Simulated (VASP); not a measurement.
# Os (Fm-3m) in VASP: further runs

The runs below take Os through single point, with LDA.

Program: VASP 6.6.1. These are calculated values, not measurements. Logs are shortened: lines on timing, memory, paths and dates and some standing lists are left out, and cuts for length are marked.

## Step 1: The cell of the first run

It takes space group Fm-3m (No. 225, cubic). The conventional cell has a = 3.777 Å, b = 3.777 Å, c = 3.777 Å, α = 90.00°, β = 90.00°, γ = 90.00°. Within 3.5 Å of Os (site symmetry m-3m) lie 12 Os at 2.67 Å.

This isn't the form of Os at room conditions, which is hcp.

## Step 2: Single point, LDA

INCAR

```
SYSTEM = Os
PREC = Accurate
ENCUT = 600
EDIFF = 1E-6
ISMEAR = -1
SIGMA = 0.1
LREAL = .FALSE.
LASPH = .TRUE.
NELM = 120
ALGO = Normal
ISIF = 2
LWAVE = .FALSE.
LCHARG = .FALSE.
GGA = CA
NBANDS = 10
GGA_COMPAT = .FALSE.
```

KPOINTS

```
Automatic mesh
0
G
  17 17 17
  0 0 0
```

POSCAR

```
Os
1.0
    0.0000000000      1.8886492655      1.8886492655
    1.8886492655      0.0000000000      1.8886492655
    1.8886492655      1.8886492655      0.0000000000
Os
1
Direct
    0.0000000000      0.0000000000      0.0000000000
```

Potentials or basis: VASP PAW LDA potentials, release 64 (Os).

Started as:

```bash
$ cat potpaw_LDA.64/Os/POTCAR > POTCAR
$ mpirun -np 1 vasp_std > vasp.out
```

OUTCAR:

```text
SYSTEM = Os
   PREC = Accurate
   ENCUT = 600
   EDIFF = 1E-6
   ISMEAR = -1
   LREAL = .FALSE.
   LASPH = .TRUE.
   NELM = 120
   ISIF = 2
   GGA = CA

 ion  position               nearest neighbor table
   1  0.000  0.000  0.000-

  LATTYP: Found a face centered cubic cell.
 ALAT       =     3.7772985310

  Lattice vectors:

 A1 = (   0.0000000000,   1.8886492655,   1.8886492655)
 A2 = (   1.8886492655,   0.0000000000,   1.8886492655)
 A3 = (   1.8886492655,   1.8886492655,   0.0000000000)

Analysis of symmetry for initial positions (statically):
=====================================================================
 Subroutine PRICEL returns:
 Original cell was already a primitive cell.

 Routine SETGRP: Setting up the symmetry group for a
 face centered cubic supercell.

 Subroutine GETGRP returns: Found 48 space group operations
 (whereof 48 operations were pure point group operations)
 out of a pool of 48 trial point group operations.

The static configuration has the point symmetry O_h .

Analysis of symmetry for dynamics (positions and initial velocities):
=====================================================================
 Subroutine PRICEL returns:
 Original cell was already a primitive cell.

 Routine SETGRP: Setting up the symmetry group for a
 face centered cubic supercell.

 Subroutine GETGRP returns: Found 48 space group operations
 (whereof 48 operations were pure point group operations)
 out of a pool of 48 trial point group operations.

The dynamic configuration has the point symmetry O_h .

 Subroutine INISYM returns: Found 48 space group operations
 (whereof 48 operations are pure point group operations),
 and found     1 'primitive' translations

----------------------------------------------------------------------------------------

                                     Primitive cell

  volume of cell :      13.4736

  direct lattice vectors                    reciprocal lattice vectors
     0.000000000  1.888649266  1.888649266    -0.264739467  0.264739467  0.264739467
     1.888649266  0.000000000  1.888649266     0.264739467 -0.264739467  0.264739467
     1.888649266  1.888649266  0.000000000     0.264739467  0.264739467 -0.264739467

  length of vectors
     2.670953406  2.670953406  2.670953406     0.458542208  0.458542208  0.458542208

  position of ions in fractional coordinates (direct lattice)
     0.000000000  0.000000000  0.000000000

  ion indices of the primitive-cell ions
   primitive index   ion index
                 1           1

[... 72 lines left out ...]
   LREAL  =      F    real-space projection
   EDIFFG = 0.1E-04   stopping-criterion for IOM
   NSW    =      0    number of steps for IOM
   IBRION =     -1    ionic relax: 0-MD 1-quasi-New 2-CG
   NFREE  =      0    steps in history (QN), initial steepest desc. (CG)
   ISIF   =      2    stress and relaxation
   ISYM   =      2    0-nonsym 1-usesym 2-fastsym
   POTIM  = 0.5000    time-step for ionic-motion
   TEBEG  =    0.0;   TEEND  =   0.0 temperature during run
   PSTRESS=    0.0 pullay stress
   NELECT =       8.0000    total number of electrons
   NUPDOWN=      -1.0000    fix difference up-down
   EMIN   =  10.00;   EMAX   =-10.00  energy-range for DOS
   EFERMI =   0.00;   METHOD = LEGACY
   ISMEAR =    -1;   SIGMA  =   0.10  broadening in eV -4-tet -1-fermi 0-gaus
   EFERMI_NEDOS =   21; number of points for ismear=-14 and -15
   IALGO  =     38    algorithm
   IMIX   =      4    mixing-type and parameters
     AMIX     =   0.40;   BMIX     =  1.00
     AMIX_MAG =   1.60;   BMIX_MAG =  1.00
  volume/ion in A,a.u.               =      13.47        90.92
  Fermi-wavevector in a.u.,A,eV,Ry     =   1.375974  2.600214 25.759965  1.893304
  Thomas-Fermi vector in A             =   2.501261
   LORBIT       =      0    0 simple, 1 ext, 2 COOP (PROOUT), +10 PAW based schemes
   GGA     = CA    functional components
   LHFCALC =     F    Hartree Fock is set to
   AEXX    =    0.0000 exact exchange contribution
   IVDW    =     0    specifies the selected vdW correction
   LEPSILON=     F    determine dielectric tensor
   LRPA    =     F    only Hartree local field effects (RPA)
 non-spin polarized calculation
  energy-cutoff  :      600.00
  volume of cell :       13.47
 maximum number of plane-waves:       465
 NGX is ok and might be reduce to    24

 number of electron       8.0000001 magnetization

 Free energy of the ion-electron system (eV)
  ---------------------------------------------------
  ext. energy  EPLUGINS =         0.00000000
  ---------------------------------------------------
  free energy    TOTEN  =       -12.51069241 eV

  energy without entropy =      -12.48095666  energy(sigma->0) =      -12.49582453

 E-fermi :   9.8527     XC(G=0): -14.3914

 val. band max:        9.8484318546   @ k =   0.0588   0.0000   0.0000
 cond. band min:       9.8664846674   @ k =   0.3529   0.2941   0.0588
 fundamental gap:      0.0180528127
 Fermi energy:         9.8526698932

 k-point     1 :       0.0000    0.0000    0.0000
  band No.  band energies     occupation
      1      -1.2300      2.00000
      2       6.6630      2.00000
      3       6.6630      2.00000
      4       6.6630      2.00000
      5       9.9076      0.73199
      6       9.9076      0.73199
      7      24.1532      0.00000
      8      30.1543      0.00000
      9      30.1543      0.00000
     10      30.1543      0.00000
[... 287 lines left out ...]
 k-point    24 :      -0.1176    0.0588    0.0000
  band No.  band energies     occupation
      1      -0.2090      2.00000
      2       6.0767      2.00000
      3       7.0849      2.00000
      4       7.1225      2.00000
      5       9.3403      1.98816
      6       9.9853      0.41943
      7      25.9476      0.00000
      8      27.3102      0.00000
      9      31.0485      0.00000
     10      32.4836      0.00000

 [... further k-points ...]
[... 5 lines left out ...]
  --------------------------------------------------------------------------------------
  -------------------------------------------------------------------------------------
  Total        0.9369439      0.9369439      0.9369439      0.0000000      0.0000000      0.0000000
  in kB      111.4141246    111.4141246    111.4141246      0.0000000      0.0000000      0.0000000
  external PRESSURE =     111.4141246 kB  Pullay stress =       0.0000000 kB

 VOLUME and BASIS-vectors are now :
 -----------------------------------------------------------------------------
  energy-cutoff  :      600.00
  volume of cell :       13.47
      direct lattice vectors                 reciprocal lattice vectors
     0.000000000  1.888649266  1.888649266    -0.264739467  0.264739467  0.264739467
     1.888649266  0.000000000  1.888649266     0.264739467 -0.264739467  0.264739467
     1.888649266  1.888649266  0.000000000     0.264739467  0.264739467 -0.264739467

 POSITION                                       TOTAL-FORCE (eV/Angst)
 -----------------------------------------------------------------------------------
      0.00000      0.00000      0.00000         0.000000      0.000000      0.000000
 -----------------------------------------------------------------------------------
    total drift:                               -0.000000     -0.000000     -0.000000

  FREE ENERGIE OF THE ION-ELECTRON SYSTEM (eV)
  ---------------------------------------------------
  free  energy   TOTEN  =       -12.5106924072 eV

  energy  without entropy=      -12.4809566594  energy(sigma->0) =      -12.49582453
```

Run time: 14 s. Hardware: 1 thread of Intel Xeon 8481C, shared host; peak memory 0.15 GiB.

What came out:

- Free energy: -12.5107 eV
- Pressure: 11.1 GPa
- Band gap on the k mesh: zero (bands 4 and 5 overlap by 4.20 eV)

Caveat: the cell stands under pressure; spin-orbit coupling is left out, which moves the levels of the heavy elements.

## Step 3: Single point, LDA

INCAR

```
  PREC = Accurate
  ENCUT = 600
  EDIFF = 1E-6
  ISMEAR = -1
  SIGMA = 0.1
  LREAL = F
  LASPH = T
  NELM = 120
  ALGO = Normal
  ISIF = 2
  LWAVE = F
  LCHARG = F
  NBANDS = 10
  GGA_COMPAT = F
```

KPOINTS

```
regular mesh
0
Gamma
  17 17 17
```

POSCAR is that of step 2.

Potentials or basis: VASP PAW LDA potentials, release 64 (Os).

Started as:

```bash
$ cat potpaw_LDA.64/Os/POTCAR > POTCAR
$ mpirun -np 1 vasp_std > vasp.out
```

Wall time 16 s (1 thread of Intel Xeon 8481C, shared host); peak memory 0.15 GiB.

It converged, with:

| Item | Value |
| --- | --- |
| Free energy | -12.5107 eV |
| Pressure | 11.1 GPa |
| Band gap on the k mesh | zero (bands 4 and 5 overlap by 4.20 eV) |

Levels at points of the mesh, in eV from the Fermi level:
```tsv
k point	band 2	band 3	band 4	band 5	band 6	band 7
(0.00, 0.00, 0.00)	-3.19	-3.19	-3.19	0.05	0.05	14.30
```

Caveat: the cell stands under pressure; spin-orbit coupling is left out, which moves the levels of the heavy elements.
